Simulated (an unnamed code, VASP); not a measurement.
**Two plane-wave programs on MoS2**

INCAR

```
SYSTEM = MoS2
PREC = Accurate
ENCUT = 400
EDIFF = 1E-6
ISMEAR = 0
SIGMA = 0.04
LREAL = .False.
LASPH = .True.
NELM = 120
ALGO = Normal
ISIF = 2
LWAVE = .False.
LCHARG = .False.
LDIPOL = .True.
IDIPOL = 3
DIPOL = 0.5 0.5 0.652
GGA = PS
IVDW = 13
NBANDS = 49
GGA_COMPAT = .False.
NELMDL = -8
```

The input KPOINTS:

```
regular mesh
0
Gamma
  12 12 1
  0 0 0
```

The input POSCAR:

```
MoS2
1.0
    0.0000000284      5.4129525108      0.0000000000
   -4.6877543980     -2.7064762308      0.0000000000
    0.0000000000      0.0000000000     26.6231925896
S Mo
6 3
Direct
    0.1666666667      0.3333333333      0.5912743799
    0.8333333333      0.6666666667      0.5916804749
    0.5000000000      1.0000000000      0.5946162290
    0.1666666667      0.3333333333      0.7110555188
    0.8333333333      0.6666666667      0.7110719266
    0.5000000000      1.0000000000      0.7108438344
    0.5000787353      0.6656125401      0.6524914515
    0.1655338048      0.9999212647      0.6524914515
    0.8343874599      0.3344661952      0.6524914515
```

Input for the unnamed code:

```yaml
crystal:
  lattice:
    - [2.84e-08, 5.4129525108, 0.0]
    - [-4.687754398, -2.7064762308, 0.0]
    - [0.0, 0.0, 26.6231925896]
  atoms:
    - { symbol: S, position: [0.1666666667, 0.3333333333, 0.5912743799] }
    - { symbol: S, position: [0.8333333333, 0.6666666667, 0.5916804749] }
    - { symbol: S, position: [0.5, 1.0, 0.594616229] }
    - { symbol: Mo, position: [0.5000787353, 0.6656125401, 0.6524914515] }
    - { symbol: Mo, position: [0.1655338048, 0.9999212647, 0.6524914515] }
    - { symbol: Mo, position: [0.8343874599, 0.3344661952, 0.6524914515] }
    - { symbol: S, position: [0.1666666667, 0.3333333333, 0.7110555188] }
    - { symbol: S, position: [0.8333333333, 0.6666666667, 0.7110719266] }
    - { symbol: S, position: [0.5, 1.0, 0.7108438344] }
basis:
  ecutwfc: 420
kpoints:
  mp_grid: { grid: [12, 12, 1] }
hamiltonian:
  xc: pbesol
  dispersion: d4
  pseudopotentials: { kind: paw, paw: { folder: soft_1 } }
scf:
  occupations: { method: gaussian, width: 0.04 }
  n_extra_bands: 9
  max_iter: 160
output:
  forces: true
  eigenvalues: true
  write_density: true
  write_potential: true
  elf: true
  volumetric_format: npy
efield:
  axis: 3
  dipole_correction: true
```

Alike in both runs: task single point; functional PBEsol; dispersion D4; k mesh 12 × 12 × 1; occupations gaussian, width 0.04 eV; no spin polarisation.

|  | VASP | unnamed code |
| --- | --- | --- |
| version | VASP 6.6.1 | unnamed code |
| potentials or method | VASP PAW PBE potentials, release 64 (S, Mo_sv) | scalar-relativistic, plane waves, PAW |
| plane-wave cutoff (eV) | 400 | 420 |
| valence electrons in the cell | 78 | 78 |

|  | VASP | unnamed code | unnamed code less VASP |
| --- | --- | --- | --- |
| gap on the k mesh at the Fermi level (eV) | 1.87 | 1.87 | -0.002 |
| least direct gap on the mesh (eV) | 1.89 | 1.89 | -0.005 |
| rms of the force components (eV/Å) | 0.323 | 0.324 | +0.0007 |

VASP's potentials were made for PBE, not for PBEsol, and the unnamed code warns of the same on its side. The unnamed code's warnings: xc potential rough in thin density.

Run times:

- unnamed code: 38 s of wall time on 2 threads of an AMD EPYC 7R13 (Zen 3), started by `dft run input.yaml --threads 2 --pin off --max-ram 32768MiB --backend cpu --events-out ev --progress --plain --runs-dir out`.

Each run was timed once on a shared host, so it is rough. A time includes anything else that the run computed. The unnamed code was a development build.
